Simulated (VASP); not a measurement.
# InP (Fm-3m) in VASP: elastic constants with RPBE+D3(BJ)

Aim: the elastic constants of InP with RPBE+D3(BJ).

Everything below comes from runs of VASP 6.6.1. Logs are shortened: lines on timing, memory, paths and dates and some standing lists are left out, and cuts for length are marked.

**1. The cell of the first run**

Symmetry: Fm-3m, No. 225, cubic system. Conventional cell: a = 5.538 Å, b = 5.538 Å, c = 5.538 Å, α = 90.00°, β = 90.00°, γ = 90.00°. In (site symmetry m-3m) has 6 P at 2.77 Å within 3.6 Å. Within 3.6 Å of P (site symmetry m-3m) lie 6 In at 2.77 Å.

**2. Elastic constants, RPBE+D3(BJ)**

File INCAR:

```
SYSTEM = InP
PREC = Accurate ; ENCUT = 510
EDIFF = 1E-8 ; ISMEAR = -5
SIGMA = 0.05 ; LREAL = .False.
LASPH = .True. ; NELM = 300
ALGO = Normal ; ISIF = 3
LWAVE = .False. ; LCHARG = .False.
GGA = RP ; IVDW = 12
NBANDS = 16 ; IBRION = 6
NFREE = 2 ; POTIM = 0.015
NSW = 1 ; GGA_COMPAT = .False.
AMIX = 0.1 ; BMIX = 1E-4
AMIX_MAG = 0.4 ; BMIX_MAG = 1E-4
KPAR = 4
```

File KPOINTS:

```
Automatic mesh
0
Gamma
  6 6 6
  0 0 0
```

File POSCAR:

```
InP
1.0
    0.0000000000      2.7688340000      2.7688340000
    2.7688340000      0.0000000000      2.7688340000
    2.7688340000      2.7688340000      0.0000000000
In P
1 1
Direct
    0.0000000000      0.0000000000      0.0000000000
    0.5000000000      0.5000000000      0.5000000000
```

Potentials or basis: VASP PAW PBE potentials, release 64 (In_d, P).

On the command line:

```
cat potpaw_PBE.64/In_d/POTCAR potpaw_PBE.64/P/POTCAR > POTCAR
mpirun -np 4 vasp_std > vasp.out
```

OUTCAR:

```text
SYSTEM = InP
   PREC = Accurate
   ENCUT = 510
   EDIFF = 1E-8
   ISMEAR = -5
   LREAL = .False.
   LASPH = .True.
   NELM = 300
   ISIF = 3
   GGA = RP
   IVDW = 12
   IBRION = 6
   NFREE = 2
   POTIM = 0.015
   NSW = 1
   AMIX = 0.1
   AMIX_MAG = 0.4
 IVDW          = 12

 ion  position               nearest neighbor table
   1  0.000  0.000  0.000-   2 2.77   2 2.77   2 2.77   2 2.77   2 2.77   2 2.77
   2  0.500  0.500  0.500-   1 2.77   1 2.77   1 2.77   1 2.77   1 2.77   1 2.77

  LATTYP: Found a face centered cubic cell.
 ALAT       =     5.5376680000

  Lattice vectors:

 A1 = (   0.0000000000,   2.7688340000,   2.7688340000)
 A2 = (   2.7688340000,   0.0000000000,   2.7688340000)
 A3 = (   2.7688340000,   2.7688340000,   0.0000000000)

Analysis of symmetry for initial positions (statically):
=====================================================================
 Subroutine PRICEL returns:
 Original cell was already a primitive cell.

 Routine SETGRP: Setting up the symmetry group for a
 face centered cubic supercell.

 Subroutine GETGRP returns: Found 48 space group operations
 (whereof 48 operations were pure point group operations)
 out of a pool of 48 trial point group operations.

The static configuration has the point symmetry O_h .

Analysis of symmetry for dynamics (positions and initial velocities):
=====================================================================
 Subroutine PRICEL returns:
 Original cell was already a primitive cell.

 Routine SETGRP: Setting up the symmetry group for a
 face centered cubic supercell.

 Subroutine GETGRP returns: Found 48 space group operations
 (whereof 48 operations were pure point group operations)
 out of a pool of 48 trial point group operations.

The dynamic configuration has the point symmetry O_h .

 Subroutine INISYM returns: Found 48 space group operations
 (whereof 48 operations are pure point group operations),
 and found     1 'primitive' translations

----------------------------------------------------------------------------------------

                                     Primitive cell

  volume of cell :      42.4542

  direct lattice vectors                    reciprocal lattice vectors
     0.000000000  2.768834000  2.768834000    -0.180581429  0.180581429  0.180581429
     2.768834000  0.000000000  2.768834000     0.180581429 -0.180581429  0.180581429
     2.768834000  2.768834000  0.000000000     0.180581429  0.180581429 -0.180581429

  length of vectors
     3.915722595  3.915722595  3.915722595     0.312776210  0.312776210  0.312776210

  position of ions in fractional coordinates (direct lattice)
     0.000000000  0.000000000  0.000000000
     0.500000000  0.500000000  0.500000000

  ion indices of the primitive-cell ions
   primitive index   ion index
                 1           1
                 2           2

----------------------------------------------------------------------------------------

 KPOINTS: Automatic mesh

Automatic generation of k-mesh.
 Grid dimensions read from file:
 generate k-points for:    6    6    6

 Generating k-lattice:

  Cartesian coordinates                     Fractional coordinates (reciprocal lattice)
    -0.030096905  0.030096905  0.030096905     0.166666667  0.000000000  0.000000000
     0.030096905 -0.030096905  0.030096905     0.000000000  0.166666667  0.000000000
     0.030096905  0.030096905 -0.030096905     0.000000000  0.000000000  0.166666667

  Length of vectors
     0.052129368  0.052129368  0.052129368

  Shift w.r.t. Gamma in fractional coordinates (k-lattice)
     0.000000000  0.000000000  0.000000000

 TETIRR: Found     35 inequivalent tetrahedra from     1296

[... 66 lines left out ...]
   GGA     = RP    functional components
   LHFCALC =     F    Hartree Fock is set to
   AEXX    =    0.0000 exact exchange contribution
   IVDW    =    12    specifies the selected vdW correction
   LEPSILON=     F    determine dielectric tensor
   LRPA    =     F    only Hartree local field effects (RPA)
 finite differences with symmetry
 non-spin polarized calculation
 Fermi weights with tetrahedron method with Bloechl corrections
  energy-cutoff  :      510.00
  volume of cell :       42.45
 maximum number of plane-waves:      1125
 NGX is ok and might be reduce to    30
   NGX = 15   NGY = 15   NGZ = 15

--------------------------------------- Ionic step        1  -------------------------------------------

 number of electron      18.0000009 magnetization

 Free energy of the ion-electron system (eV)
  ---------------------------------------------------
  ext. energy  EPLUGINS =         0.00000000
  ---------------------------------------------------
  free energy    TOTEN  =        -7.19717458 eV

  energy without entropy =       -7.19717458  energy(sigma->0) =       -7.19717458

------------------------ aborting loop because EDIFF is reached ----------------------------------------

 Edisp (eV)   -3.61659

 E8    (eV) :    -2.3706
[... 105 lines left out ...]
  FREE ENERGIE OF THE ION-ELECTRON SYSTEM (eV)
  ---------------------------------------------------
  free  energy   TOTEN  =       -10.8749452630 eV

  energy  without entropy=      -10.8749452630  energy(sigma->0) =      -10.87494526

[... ionic steps 4 to 14 ...]

--------------------------------------- Ionic step       15  -------------------------------------------

 number of electron      18.0000005 magnetization

------------------------ aborting loop because EDIFF is reached ----------------------------------------
[... 75 lines left out ...]
--------------------------------------- Ionic step       17  -------------------------------------------

 number of electron      18.0000009 magnetization

 Free energy of the ion-electron system (eV)
  ---------------------------------------------------
  ext. energy  EPLUGINS =         0.00000000
  ---------------------------------------------------
  free energy    TOTEN  =        -7.19692192 eV

  energy without entropy =       -7.19692192  energy(sigma->0) =       -7.19692192

 E-fermi :   7.0523     XC(G=0): -10.3009

 val. band max:        7.3078567757   @ k =   0.5000   0.0000   0.0000
 cond. band min:       6.7789752557   @ k =   0.5000   0.3333   0.0000
 fundamental gap:     -0.5288815200
 Fermi energy:         7.0523351379

 k-point     1 :       0.0000    0.0000    0.0000
  band No.  band energies     occupation
      1      -7.1834      2.00000
      2      -7.1829      2.00000
      3      -7.1675      2.00000
      4      -7.1675      2.00000
      5      -7.1675      2.00000
      6      -4.8323      2.00000
[... 433 lines left out ...]
      3      -7.1575      2.00000
      4      -7.1131      2.00000
      5      -7.0818      2.00000
      6      -1.9610      2.00000
[... 8 lines left out ...]
     15      17.4602      0.00000
     16      20.4370      0.00000

 [... further k-points ...]

------------------------ aborting loop because EDIFF is reached ----------------------------------------

 Edisp (eV)   -3.61651

 E8    (eV) :    -2.3706
[... 25 lines left out ...]
  FREE ENERGIE OF THE ION-ELECTRON SYSTEM (eV)
  ---------------------------------------------------
  free  energy   TOTEN  =       -10.8134297220 eV

  energy  without entropy=      -10.8134297220  energy(sigma->0) =      -10.81342972

 INTERNAL STRAIN TENSORS FROM STRAINED CELLS
 ============================================

 INTERNAL STRAIN TENSOR FOR ION    1 for displacements in x,y,z  (eV/Angst):
          X           Y           Z          XY          YZ          ZX
  --------------------------------------------------------------------------------
  x     0.00000    -0.00000     0.00000     0.00000    -0.00000     0.00000
  y     0.00000     0.00000    -0.00000     0.00000     0.00000     0.00000
  z    -0.00000    -0.00000    -0.00000     0.00000    -0.00000     0.00000

 INTERNAL STRAIN TENSORS FROM DISPLACED ATOMS
 ============================================

 INTERNAL STRAIN TENSOR FOR ION    1 for displacements in x,y,z  (eV/Angst):
          X           Y           Z          XY          YZ          ZX
  --------------------------------------------------------------------------------
  x     0.00000     0.00000     0.00000     0.00000     0.00000     0.00000
  y     0.00000     0.00000     0.00000     0.00000     0.00000     0.00000
  z     0.00000     0.00000     0.00000     0.00000     0.00000     0.00000

 INTERNAL STRAIN TENSOR FOR ION    2 for displacements in x,y,z  (eV/Angst):
          X           Y           Z          XY          YZ          ZX
  --------------------------------------------------------------------------------
  x     0.00000     0.00000     0.00000     0.00000     0.00000     0.00000
  y     0.00000     0.00000     0.00000     0.00000     0.00000     0.00000
  z     0.00000     0.00000     0.00000     0.00000     0.00000     0.00000

 Eigenvectors and eigenvalues of the dynamical matrix
 ----------------------------------------------------

   1 f  =    5.015829 THz    31.515385 2PiTHz  167.310057 cm-1    20.743794 meV
             X         Y         Z           dx          dy          dz
      0.000000  0.000000  0.000000     0.462077   -0.000000   -0.000000
      2.768834  2.768834  2.768834    -0.886840   -0.000000    0.000000
[... 21 lines left out ...]
   6 f/i=    0.006522 THz     0.040980 2PiTHz    0.217559 cm-1     0.026974 meV
             X         Y         Z           dx          dy          dz
      0.000000  0.000000  0.000000    -0.130965    0.651159    0.587643
      2.768834  2.768834  2.768834    -0.068238    0.339279    0.306184

--------------------------------------------------------------------------------------------------------

 ELASTIC MODULI CONTR FROM IONIC RELAXATION (kBar)
 Direction    XX          YY          ZZ          XY          YZ          ZX
 --------------------------------------------------------------------------------
 XX           0.0000      0.0000      0.0000      0.0000      0.0000      0.0000
 YY           0.0000      0.0000      0.0000      0.0000      0.0000      0.0000
 ZZ           0.0000      0.0000      0.0000      0.0000      0.0000      0.0000
 XY           0.0000      0.0000      0.0000      0.0000      0.0000      0.0000
 YZ           0.0000      0.0000      0.0000      0.0000      0.0000      0.0000
 ZX           0.0000      0.0000      0.0000      0.0000      0.0000      0.0000
 --------------------------------------------------------------------------------

 TOTAL ELASTIC MODULI (kBar)
 Direction    XX          YY          ZZ          XY          YZ          ZX
 --------------------------------------------------------------------------------
 XX        1294.8584    264.0974    264.0974     -0.0000     -0.0000      0.0000
 YY         264.0974   1294.8584    264.0974     -0.0000     -0.0000      0.0000
 ZZ         264.0974    264.0974   1294.8584      0.0000      0.0000      0.0000
 XY          -0.0000     -0.0000      0.0000     56.7141      0.0000     -0.0000
 YZ          -0.0000     -0.0000      0.0000      0.0000     56.7141     -0.0000
 ZX           0.0000      0.0000      0.0000     -0.0000     -0.0000     56.7141
 --------------------------------------------------------------------------------
```

It took 4.3 min on 4 MPI ranks of Intel Xeon Platinum 8559C (Emerald Rapids), shared host; peak memory 0.24 GiB.

What came out:

- Elastic constants C11, C12, C44: 113, 10, 6 GPa
- Voigt bulk modulus: 44 GPa
- Highest phonon frequency at Γ, LO-TO splitting left out: 167 cm⁻¹
- Dispersion energy per atom: -1.808 eV

Phonon frequencies in cm⁻¹ (negative: imaginary):
| q point | frequencies |
| --- | --- |
| (0.000, 0.000, 0.000) | 0 0 0 167 167 167 |

Elastic tensor in Voigt notation (GPa, in the Cartesian axes of the cell as first typed):
```
113  10  10   0   0   0
 10 113  10   0   0   0
 10  10 113   0   0   0
  0   0   0   6   0   0
  0   0   0   0   6   0
  0   0   0   0   0   6
```

Clamped-ion elastic tensor (GPa):
```
113  10  10   0   0   0
 10 113  10   0   0   0
 10  10 113   0   0   0
  0   0   0   6   0   0
  0   0   0   0   6   0
  0   0   0   0   0   6
```

Note on the elastic constants: the cell is under a tension of 16.6 GPa (a pressure of −16.6 GPa), the mean of the first three numbers on the first "in kB" line of OUTCAR. VASP's IBRION = 6 tables leave the pressure out of the nine constants of the upper-left block (C11, C12, …, C33). This is a convention, and it matters only for a stressed cell: the moduli and the test of stability need the slopes of stress against strain, which include it. So 16.6 GPa was taken from those nine, and the others, such as C44, are unchanged. That makes C11 113 GPa in place of 129, and the Voigt bulk modulus 44 GPa in place of 61. The table in the OUTCAR excerpt is as VASP printed it.

Caveat: the cell is under stress, which shifts elastic constants; the dispersion term is far too large for a dense solid, which distorts pressure and volume; the PAW data sets were made with another functional, which shifts forces and pressure a little; spin-orbit coupling is left out, which moves the levels of the heavy elements.
